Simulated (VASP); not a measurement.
# Si3Ge (Fm-3m) in VASP: further runs, part 2 of 2

VASP 6.6.1. Earlier steps stand in the parts before.

### Step 3. Single point, PBE

This run uses another cell than the first one, of 15.72 Å³/atom.

INCAR reads:

```
SYSTEM = Si3Ge
PREC = Accurate
ENCUT = 500
EDIFF = 1E-6
ISMEAR = 0
SIGMA = 0.2
LREAL = .FALSE.
LASPH = .TRUE.
NELM = 120
ALGO = Normal
ISIF = 2
LWAVE = .FALSE.
LCHARG = .FALSE.
GGA = PE
NBANDS = 21
GGA_COMPAT = .FALSE.
```

KPOINTS reads:

```
regular mesh
0
G
  5 5 5
  0 0 0
```

POSCAR reads:

```
Si3Ge
1.0
    0.0000000000      3.1562335592      3.1562335592
    3.1562335592      0.0000000000      3.1562335592
    3.1562335592      3.1562335592      0.0000000000
Si Ge
3 1
Direct
    0.2500000000      0.2500000000      0.2500000000
    0.7500000000      0.7500000000      0.7500000000
    0.5000000000      0.5000000000      0.5000000000
    0.0000000000      0.0000000000      0.0000000000
```

Potentials or basis: VASP PAW PBE potentials, release 64 (Si, Ge_d).

On the command line:

```sh
$ cat potpaw_PBE.64/Si/POTCAR potpaw_PBE.64/Ge_d/POTCAR > POTCAR
$ mpirun -np 1 vasp_std > vasp.out
```

OUTCAR:

```text
SYSTEM = Si3Ge
   PREC = Accurate
   ENCUT = 500
   EDIFF = 1E-6
   ISMEAR = 0
   LREAL = .FALSE.
   LASPH = .TRUE.
   NELM = 120
   ISIF = 2
   GGA = PE

 ion  position               nearest neighbor table
   1  0.250  0.250  0.250-   4 2.73   4 2.73   4 2.73   3 2.73   3 2.73   3 2.73   4 2.73   3 2.73

   2  0.750  0.750  0.750-   3 2.73   3 2.73   3 2.73   4 2.73   4 2.73   4 2.73   4 2.73   3 2.73

   3  0.500  0.500  0.500-   1 2.73   1 2.73   1 2.73   2 2.73   2 2.73   2 2.73   2 2.73   1 2.73

   4  0.000  0.000  0.000-   2 2.73   2 2.73   2 2.73   1 2.73   1 2.73   1 2.73   2 2.73   1 2.73

  LATTYP: Found a face centered cubic cell.
 ALAT       =     6.3124671184

  Lattice vectors:

 A1 = (   0.0000000000,   3.1562335592,   3.1562335592)
 A2 = (   3.1562335592,   0.0000000000,   3.1562335592)
 A3 = (   3.1562335592,   3.1562335592,   0.0000000000)

Analysis of symmetry for initial positions (statically):
=====================================================================
 Subroutine PRICEL returns:
 Original cell was already a primitive cell.

 Routine SETGRP: Setting up the symmetry group for a
 face centered cubic supercell.

 Subroutine GETGRP returns: Found 48 space group operations
 (whereof 48 operations were pure point group operations)
 out of a pool of 48 trial point group operations.

The static configuration has the point symmetry O_h .

Analysis of symmetry for dynamics (positions and initial velocities):
=====================================================================
 Subroutine PRICEL returns:
 Original cell was already a primitive cell.

 Routine SETGRP: Setting up the symmetry group for a
 face centered cubic supercell.

 Subroutine GETGRP returns: Found 48 space group operations
 (whereof 48 operations were pure point group operations)
 out of a pool of 48 trial point group operations.

The dynamic configuration has the point symmetry O_h .

 Subroutine INISYM returns: Found 48 space group operations
 (whereof 48 operations are pure point group operations),
 and found     1 'primitive' translations

----------------------------------------------------------------------------------------

                                     Primitive cell

  volume of cell :      62.8836

  direct lattice vectors                    reciprocal lattice vectors
     0.000000000  3.156233559  3.156233559    -0.158416667  0.158416667  0.158416667
     3.156233559  0.000000000  3.156233559     0.158416667 -0.158416667  0.158416667
     3.156233559  3.156233559  0.000000000     0.158416667  0.158416667 -0.158416667

  length of vectors
     4.463588305  4.463588305  4.463588305     0.274385716  0.274385716  0.274385716

  position of ions in fractional coordinates (direct lattice)
     0.250000000  0.250000000  0.250000000
     0.750000000  0.750000000  0.750000000
     0.500000000  0.500000000  0.500000000
     0.000000000  0.000000000  0.000000000

  ion indices of the primitive-cell ions
   primitive index   ion index
                 1           1
                 2           2
                 3           3
                 4           4
[... 21 lines left out ...]

 Subroutine IBZKPT returns following result:
 ===========================================

 Found     10 irreducible k-points:

 Following reciprocal coordinates:
            Coordinates               Weight
  0.000000  0.000000  0.000000      1.000000
  0.200000  0.000000  0.000000      8.000000
  0.400000  0.000000  0.000000      8.000000
  0.200000  0.200000  0.000000      6.000000
  0.400000  0.200000  0.000000     24.000000
 -0.400000  0.200000  0.000000     24.000000
 -0.200000  0.200000  0.000000     12.000000
  0.400000  0.400000  0.000000      6.000000
 -0.400000  0.400000  0.000000     12.000000
 -0.400000  0.400000  0.200000     24.000000
   k-points           NKPTS =     10   k-points in BZ     NKDIM =     10   number of bands    NBANDS=     21
   number of dos      NEDOS =    301   number of ions     NIONS =      4
   total plane-waves  NPLWV =  46656
   dimension x,y,z NGX =    36 NGY =   36 NGZ =   36
   dimension x,y,z NGXF=    72 NGYF=   72 NGZF=   72
   ions per type =               3   1
   NGX,Y,Z   is equivalent  to a cutoff of  13.41, 13.41, 13.41 a.u.
   NGXF,Y,Z  is equivalent  to a cutoff of  26.82, 26.82, 26.82 a.u.
 SYSTEM =  Si3Ge
   PREC   = accura    normal or accurate (medium, high low for compatibility)
   ISTART =      0    job   : 0-new  1-cont  2-samecut
   ICHARG =      2    charge: 1-file 2-atom 10-const
   ISPIN  =      1    spin polarized calculation?
   LNONCOLLINEAR =      F non collinear calculations
   LSORBIT =      F    spin-orbit coupling
   LASPH  =      T    aspherical Exc in radial PAW
   ENCUT  =  500.0 eV  36.75 Ry    6.06 a.u.   8.14  8.14  8.14*2*pi/ulx,y,z
   NELM   =    120;   NELMIN=  2; NELMDL= -5     # of ELM steps
   EDIFF  = 0.1E-05   stopping-criterion for ELM
   LREAL  =      F    real-space projection
   EDIFFG = 0.1E-04   stopping-criterion for IOM
   NSW    =      0    number of steps for IOM
   IBRION =     -1    ionic relax: 0-MD 1-quasi-New 2-CG
   NFREE  =      0    steps in history (QN), initial steepest desc. (CG)
   ISIF   =      2    stress and relaxation
   ISYM   =      2    0-nonsym 1-usesym 2-fastsym
   POTIM  = 0.5000    time-step for ionic-motion
   TEBEG  =    0.0;   TEEND  =   0.0 temperature during run
   PSTRESS=    0.0 pullay stress
   NELECT =      26.0000    total number of electrons
   NUPDOWN=      -1.0000    fix difference up-down
   EMIN   =  10.00;   EMAX   =-10.00  energy-range for DOS
   EFERMI =   0.00;   METHOD = LEGACY
   ISMEAR =     0;   SIGMA  =   0.20  broadening in eV -4-tet -1-fermi 0-gaus
   EFERMI_NEDOS =   21; number of points for ismear=-14 and -15
   IALGO  =     38    algorithm
   IMIX   =      4    mixing-type and parameters
     AMIX     =   0.40;   BMIX     =  1.00
     AMIX_MAG =   1.60;   BMIX_MAG =  1.00
  volume/ion in A,a.u.               =      15.72       106.09
  Fermi-wavevector in a.u.,A,eV,Ry     =   1.219608  2.304724 20.237889  1.487443
  Thomas-Fermi vector in A             =   2.354854
   LORBIT       =      0    0 simple, 1 ext, 2 COOP (PROOUT), +10 PAW based schemes
   GGA     = PE    functional components
   LHFCALC =     F    Hartree Fock is set to
   AEXX    =    0.0000 exact exchange contribution
   IVDW    =     0    specifies the selected vdW correction
   LEPSILON=     F    determine dielectric tensor
   LRPA    =     F    only Hartree local field effects (RPA)
 non-spin polarized calculation
 Gauss-broadening in eV      SIGMA  =   0.20
  energy-cutoff  :      500.00
  volume of cell :       62.88
 maximum number of plane-waves:      1639
 NGX is ok and might be reduce to    36

 number of electron      25.9999994 magnetization

 Free energy of the ion-electron system (eV)
  ---------------------------------------------------
  ext. energy  EPLUGINS =         0.00000000
  ---------------------------------------------------
  free energy    TOTEN  =       -18.58655948 eV

  energy without entropy =      -18.53140474  energy(sigma->0) =      -18.55898211

 E-fermi :   9.1360     XC(G=0): -11.2127

 val. band max:        9.0784590819   @ k =   0.2000   0.2000   0.0000
 cond. band min:       9.1559661361   @ k =  -0.4000   0.2000   0.0000
 fundamental gap:      0.0775070542
 Fermi energy:         9.1360331818

 k-point     1 :       0.0000    0.0000    0.0000
  band No.  band energies     occupation
      1     -15.7613      2.00000
      2     -15.7613      2.00000
      3     -15.7613      2.00000
      4     -15.7467      2.00000
      5     -15.7467      2.00000
      6      -4.9426      2.00000
[... 229 lines left out ...]
     20      15.9882      0.00000
     21      16.1867      0.00000

------------------------ aborting loop because EDIFF is reached ----------------------------------------

  FORCE on cell =-STRESS in cart. coord.  units (eV):
  Direction    XX          YY          ZZ          XY          YZ          ZX
  --------------------------------------------------------------------------------------
  -------------------------------------------------------------------------------------
  Total       -0.2490883     -0.2490883     -0.2490883      0.0000000      0.0000000     -0.0000000
  in kB       -6.3463863     -6.3463863     -6.3463863      0.0000000      0.0000000     -0.0000000
  external PRESSURE =      -6.3463863 kB  Pullay stress =       0.0000000 kB

 VOLUME and BASIS-vectors are now :
 -----------------------------------------------------------------------------
  energy-cutoff  :      500.00
  volume of cell :       62.88
      direct lattice vectors                 reciprocal lattice vectors
     0.000000000  3.156233559  3.156233559    -0.158416667  0.158416667  0.158416667
     3.156233559  0.000000000  3.156233559     0.158416667 -0.158416667  0.158416667
     3.156233559  3.156233559  0.000000000     0.158416667  0.158416667 -0.158416667

 POSITION                                       TOTAL-FORCE (eV/Angst)
 -----------------------------------------------------------------------------------
      1.57812      1.57812      1.57812        -0.000000      0.000000      0.000000
      4.73435      4.73435      4.73435         0.000000     -0.000000     -0.000000
      3.15623      3.15623      3.15623        -0.000000      0.000000      0.000000
      0.00000      0.00000      0.00000        -0.000000      0.000000      0.000000
 -----------------------------------------------------------------------------------
    total drift:                               -0.000000      0.000000      0.000000

  FREE ENERGIE OF THE ION-ELECTRON SYSTEM (eV)
  ---------------------------------------------------
  free  energy   TOTEN  =       -18.5865594777 eV

  energy  without entropy=      -18.5314047398  energy(sigma->0) =      -18.55898211
```

OSZICAR:

```text
N       E                     dE             d eps       ncg     rms          rms(c)
DAV:   1     0.137306560247E+03    0.13731E+03   -0.11767E+04   523   0.213E+03
DAV:   2    -0.148136725948E+01   -0.13879E+03   -0.13225E+03   464   0.505E+02
DAV:   3    -0.182387356354E+02   -0.16757E+02   -0.16366E+02   504   0.926E+01
DAV:   4    -0.186598892573E+02   -0.42115E+00   -0.42062E+00   521   0.142E+01
DAV:   5    -0.186679634722E+02   -0.80742E-02   -0.80735E-02   486   0.241E+00    0.422E+00
DAV:   6    -0.186116965892E+02    0.56267E-01   -0.50009E-02   582   0.285E+00    0.236E+00
DAV:   7    -0.185873137240E+02    0.24383E-01   -0.38508E-02   550   0.150E+00    0.200E-01
DAV:   8    -0.185865769985E+02    0.73673E-03   -0.29480E-03   556   0.693E-01    0.128E-01
DAV:   9    -0.185865597259E+02    0.17273E-04   -0.22474E-04   470   0.987E-02    0.620E-02
DAV:  10    -0.185865599607E+02   -0.23475E-06   -0.12606E-05   529   0.249E-02    0.933E-03
DAV:  11    -0.185865594777E+02    0.48303E-06   -0.74743E-07   290   0.569E-03
   1 F= -.18586559E+02 E0= -.18558982E+02  d E =-.551547E-01
```

stdout:

```text
POSCAR found type information on POSCAR SiGe
 POSCAR found :  2 types and       4 ions
 scaLAPACK will be used
 LDA part: xc-table for (Slater+PW92), standard interpolation
 POSCAR, INCAR and KPOINTS ok, starting setup
 FFT: planning ... GRIDC
 FFT: planning ... GRID_SOFT
 FFT: planning ... GRID
 WAVECAR not read
 entering main loop
```

Wall time 12 s (1 thread of Intel Xeon 8481C, shared host); peak memory 0.2 GiB.

Results:

| Property | Result |
| --- | --- |
| Free energy | -18.5866 eV |
| Pressure | -0.6 GPa |
| Band gap on the k mesh | zero (bands 13 and 14 overlap by 4.15 eV) |

The gap in the log of VASP goes by the Fermi energy; the results here count the filled bands.